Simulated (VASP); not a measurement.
# BAs in VASP: single point with PBE

Aim: the single point of BAs with PBE.

All numbers are computed with VASP 6.6.1; they aren't measurements. Logs are shortened: lines on timing, memory, paths and dates and some standing lists are left out, and cuts for length are marked.

**1. The cell of the first run**

The cell holds a wire or tube with vacuum around it, 20 atoms: a = 15.800 Å, b = 17.700 Å, c = 3.341 Å, α = 90.00°, β = 90.00°, γ = 90.00°.

**2. Single point, PBE, collinear spin**

The input, INCAR:

```
ALGO = Normal
EDIFF = 1E-7
ENCUT = 520
GGA = PE
ISIF = 2
ISMEAR = 0
ISPIN = 2
LASPH = True
LCHARG = False
LORBIT = 11
LREAL = Auto
LWAVE = False
MAGMOM = 0.3 0.3 0.3 0.3 0.3 0.3 0.3 0.3 0.3 0.3 0.3 0.3 0.3 0.3 0.3 0.3 0.3 0.3 0.3 0.3
NBANDS = 60
NELM = 150
PREC = Accurate
SIGMA = 0.05
```

The input, KPOINTS:

```
k-points
0
Gamma
  1 1 10
```

The input, POSCAR:

```
BAs
1.0
   15.8000000000      0.0000000000      0.0000000000
    0.0000000000     17.7000000000      0.0000000000
    0.0000000000      0.0000000000      3.3413451834
B As
10 10
Direct
    0.5000000000      0.5266450384      0.0000000000
    0.5000000000      0.2678469683      0.0000000000
    0.3997762917      0.6705834062      0.5000000000
    0.3828798336      0.3960275159      0.5000000000
    0.6002237083      0.6705834062      0.5000000000
    0.6171201664      0.3960275159      0.5000000000
    0.3114082295      0.5583467347      0.0000000000
    0.3957121161      0.2645860680      0.0000000000
    0.6885917705      0.5583467347      0.0000000000
    0.6042878839      0.2645860680      0.0000000000
    0.5000000000      0.5938170748      0.5000000000
    0.5000000000      0.3439106012      0.5000000000
    0.5789778272      0.7371518155      0.0000000000
    0.6170498607      0.4629203024      0.0000000000
    0.4210221728      0.7371518155      0.0000000000
    0.3829501393      0.4629203024      0.0000000000
    0.2793740144      0.6165326521      0.5000000000
    0.3136487320      0.2918992249      0.5000000000
    0.7206259856      0.6165326521      0.5000000000
    0.6863512680      0.2918992249      0.5000000000
```

Potentials or basis: VASP PAW PBE potentials, release 64 (B, As).

Started as:

```console
$ cat potpaw_PBE.64/B/POTCAR potpaw_PBE.64/As/POTCAR > POTCAR
$ mpirun -np 1 vasp_std > vasp.out
```

OUTCAR:

```text
EDIFF = 1E-7
   ENCUT = 520
   GGA = PE
   ISIF = 2
   ISMEAR = 0
   ISPIN = 2
   LASPH = True
   LORBIT = 11
   LREAL = Auto
   NELM = 150
   PREC = Accurate

 ion  position               nearest neighbor table
   1  0.500  0.527  0.000-  11 2.05  11 2.05  16 2.17  14 2.17
   2  0.500  0.268  0.000-   8 1.65  10 1.65  12 2.15  12 2.15
   3  0.400  0.671  0.500-  15 2.07  15 2.07  11 2.09  17 2.13
   4  0.383  0.396  0.500-  16 2.05  16 2.05  12 2.07  18 2.14
   5  0.600  0.671  0.500-  13 2.07  13 2.07  11 2.09  19 2.13
   6  0.617  0.396  0.500-  14 2.05  14 2.05  12 2.07  20 2.14
   7  0.311  0.558  0.000-  17 2.03  17 2.03  16 2.03
   8  0.396  0.265  0.000-   2 1.65  18 2.17  18 2.17
   9  0.689  0.558  0.000-  19 2.03  19 2.03  14 2.03
  10  0.604  0.265  0.000-   2 1.65  20 2.17  20 2.17
  11  0.500  0.594  0.500-   1 2.05   1 2.05   5 2.09   3 2.09
  12  0.500  0.344  0.500-   4 2.07   6 2.07   2 2.15   2 2.15
  13  0.579  0.737  0.000-   5 2.07   5 2.07  15 2.50
  14  0.617  0.463  0.000-   9 2.03   6 2.05   6 2.05   1 2.17
  15  0.421  0.737  0.000-   3 2.07   3 2.07  13 2.50
  16  0.383  0.463  0.000-   7 2.03   4 2.05   4 2.05   1 2.17
  17  0.279  0.617  0.500-   7 2.03   7 2.03   3 2.13
  18  0.314  0.292  0.500-   4 2.14   8 2.17   8 2.17
  19  0.721  0.617  0.500-   9 2.03   9 2.03   5 2.13
  20  0.686  0.292  0.500-   6 2.14  10 2.17  10 2.17

  LATTYP: Found a simple orthorhombic cell.
 ALAT       =     3.3413451834
 B/A-ratio  =     4.7286344669
 C/A-ratio  =     5.2972677256

  Lattice vectors:

 A1 = (   0.0000000000,   0.0000000000,   3.3413451834)
 A2 = (  15.8000000000,   0.0000000000,   0.0000000000)
 A3 = (   0.0000000000,  17.7000000000,   0.0000000000)

Analysis of symmetry for initial positions (statically):
=====================================================================
 Subroutine PRICEL returns:
 Original cell was already a primitive cell.

 Routine SETGRP: Setting up the symmetry group for a
 simple orthorhombic supercell.

 Subroutine GETGRP returns: Found  4 space group operations
 (whereof  4 operations were pure point group operations)
 out of a pool of  8 trial point group operations.

The static configuration has the point symmetry C_2v.

Analysis of symmetry for dynamics (positions and initial velocities):
=====================================================================
 Subroutine PRICEL returns:
 Original cell was already a primitive cell.

 Routine SETGRP: Setting up the symmetry group for a
 simple orthorhombic supercell.

[... 179 lines left out ...]
  ---------------------------------------------------
  ext. energy  EPLUGINS =         0.00000000
  ---------------------------------------------------
  free energy    TOTEN  =      -105.00853350 eV

  energy without entropy =     -105.00153072  energy(sigma->0) =     -105.00503211

 E-fermi :  -2.2513     XC(G=0):  -4.1471

 val. band max:       -2.2867965426   @ k =   0.0000   0.0000   0.1000
 cond. band min:      -2.2401703151   @ k =   0.0000   0.0000   0.0000
 fundamental gap:      0.0466262275
 Fermi energy:        -2.2513354376

 spin component 1

 k-point     1 :       0.0000    0.0000    0.0000
  band No.  band energies     occupation
      1     -16.6595      1.00000
      2     -15.9847      1.00000
      3     -15.3869      1.00000
      4     -14.7927      1.00000
      5     -14.4447      1.00000
      6     -14.0025      1.00000
[... 319 lines left out ...]
     51       1.8251      0.00000
     52       1.8882      0.00000
 Fermi energy:        -2.2513354376

 spin component 2

 k-point     1 :       0.0000    0.0000    0.0000
  band No.  band energies     occupation
      1     -16.6595      1.00000
      2     -15.9847      1.00000
      3     -15.3869      1.00000
      4     -14.7927      1.00000
      5     -14.4447      1.00000
      6     -14.0025      1.00000
[... 319 lines left out ...]
     51       1.8251      0.00000
     52       1.8882      0.00000
 [bands above 52 left out]

------------------------ aborting loop because EDIFF is reached ----------------------------------------

  FORCE on cell =-STRESS in cart. coord.  units (eV):
  Direction    XX          YY          ZZ          XY          YZ          ZX
  --------------------------------------------------------------------------------------
  -------------------------------------------------------------------------------------
  Total        0.6624405      0.8986134      1.1369726      0.0000000      0.0000000      0.0000000
  in kB        1.1358101      1.5407486      1.9494356      0.0000000      0.0000000      0.0000000
  external PRESSURE =       1.5419981 kB  Pullay stress =       0.0000000 kB

 VOLUME and BASIS-vectors are now :
 -----------------------------------------------------------------------------
  energy-cutoff  :      520.00
  volume of cell :      934.44
      direct lattice vectors                 reciprocal lattice vectors
    15.800000000  0.000000000  0.000000000     0.063291139  0.000000000  0.000000000
     0.000000000 17.700000000  0.000000000     0.000000000  0.056497175  0.000000000
     0.000000000  0.000000000  3.341345183     0.000000000  0.000000000  0.299280662

 POSITION                                       TOTAL-FORCE (eV/Angst)
 -----------------------------------------------------------------------------------
      7.90000      9.32162      0.00000        -0.000000     -0.044115     -0.000000
      7.90000      4.74089      0.00000        -0.000000     -0.042716     -0.000000
      6.31647     11.86933      1.67067        -0.010808     -0.009842     -0.000000
      6.04950      7.00969      1.67067        -0.005483     -0.004616      0.000000
      9.48353     11.86933      1.67067         0.010808     -0.009842     -0.000000
      9.75050      7.00969      1.67067         0.005483     -0.004616     -0.000000
[... 12 lines left out ...]
     11.38589     10.91263      1.67067         0.055924      0.041449     -0.000000
     10.84435      5.16662      1.67067         0.058194     -0.014473     -0.000000
 -----------------------------------------------------------------------------------
    total drift:                                0.000000      0.009001      0.000000

  FREE ENERGIE OF THE ION-ELECTRON SYSTEM (eV)
  ---------------------------------------------------
  free  energy   TOTEN  =      -105.0085335039 eV

  energy  without entropy=     -105.0015307226  energy(sigma->0) =     -105.00503211

 total charge

# of ion       s       p       d       tot
------------------------------------------
    1        0.667   1.118   0.000   1.785
    2        0.719   1.240   0.000   1.959
    3        0.673   1.107   0.000   1.779
    4        0.669   1.151   0.000   1.820
    5        0.673   1.107   0.000   1.779
    6        0.669   1.151   0.000   1.820
[... 12 lines left out ...]
   19        1.230   1.572   0.061   2.863
   20        1.261   1.458   0.049   2.768
--------------------------------------------------
tot         19.248  26.288   0.712  46.248

 magnetization (x)

# of ion       s       p       d       tot
------------------------------------------
    1       -0.000  -0.000   0.000  -0.000
    2       -0.000  -0.000   0.000  -0.000
    3       -0.000  -0.000   0.000  -0.000
    4       -0.000  -0.000   0.000  -0.000
    5       -0.000  -0.000   0.000  -0.000
    6       -0.000  -0.000   0.000  -0.000
[... 12 lines left out ...]
   19        0.000   0.000  -0.000   0.000
   20       -0.000   0.000  -0.000   0.000
--------------------------------------------------
tot         -0.000  -0.000  -0.000  -0.000
```

stdout:

```text
POSCAR found type information on POSCAR B As
 POSCAR found :  2 types and      20 ions
 scaLAPACK will be used
 LDA part: xc-table for (Slater+PW92), standard interpolation
 POSCAR, INCAR and KPOINTS ok, starting setup
 FFT: planning ... GRIDC
 FFT: planning ... GRID_SOFT
 FFT: planning ... GRID
 WAVECAR not read
 entering main loop
```

Run time: 45 min. Hardware: 1 thread of AMD EPYC 9755, shared host; peak memory 1.4 GiB.

What came out:

| Property | Result |
| --- | --- |
| Free energy | -105.0085 eV |
| Largest force | 0.070 eV/Å |
| Band gap on the k mesh | zero (filled and empty bands overlap) |
| Net moment | 0.00 μB per cell |
| Valence electrons inside the program's atomic spheres | B 1.78, 1.96, 1.82, 1.74, 1.71 (each value once); As 2.90, 2.85, 2.80, 2.86, 2.77 (each value once) |

Forces on the atoms (eV/Å):
```
B    0.000 -0.044  0.000
B    0.000 -0.043  0.000
B   -0.011 -0.010  0.000
B   -0.005 -0.005  0.000
B    0.011 -0.010  0.000
B    0.005 -0.005  0.000
B   -0.002 -0.023  0.000
B    0.042 -0.014  0.000
B    0.002 -0.023  0.000
B   -0.042 -0.014  0.000
As   0.000  0.008  0.000
As   0.000 -0.008  0.000
As   0.029  0.060  0.000
As   0.010  0.009  0.000
As  -0.029  0.060  0.000
As  -0.010  0.009  0.000
As  -0.056  0.041  0.000
As  -0.058 -0.014  0.000
As   0.056  0.041  0.000
As   0.058 -0.014  0.000
```

Levels at points of the mesh, in eV from the Fermi level:
Spin up:
| k point | band 37 | band 38 | band 39 | band 40 | band 41 | band 42 | band 43 | band 44 |
| --- | --- | --- | --- | --- | --- | --- | --- | --- |
| (0.00, 0.00, 0.00) | -0.19 | 0.01 | 0.13 | 0.41 | 1.08 | 1.52 | 1.66 | 1.93 |
| (0.00, 0.00, 0.50) | -0.92 | -0.82 | -0.61 | -0.40 | -0.06 | 0.91 | 0.93 | 1.77 |
Spin down:
```
           k point  band 37  band 38  band 39  band 40  band 41  band 42  band 43  band 44
(0.00, 0.00, 0.00)    -0.19     0.01     0.13     0.41     1.08     1.52     1.66     1.93
(0.00, 0.00, 0.50)    -0.92    -0.82    -0.61    -0.40    -0.06     0.91     0.93     1.77
```

The gap in the log of VASP goes by the Fermi energy; the results here count the filled bands.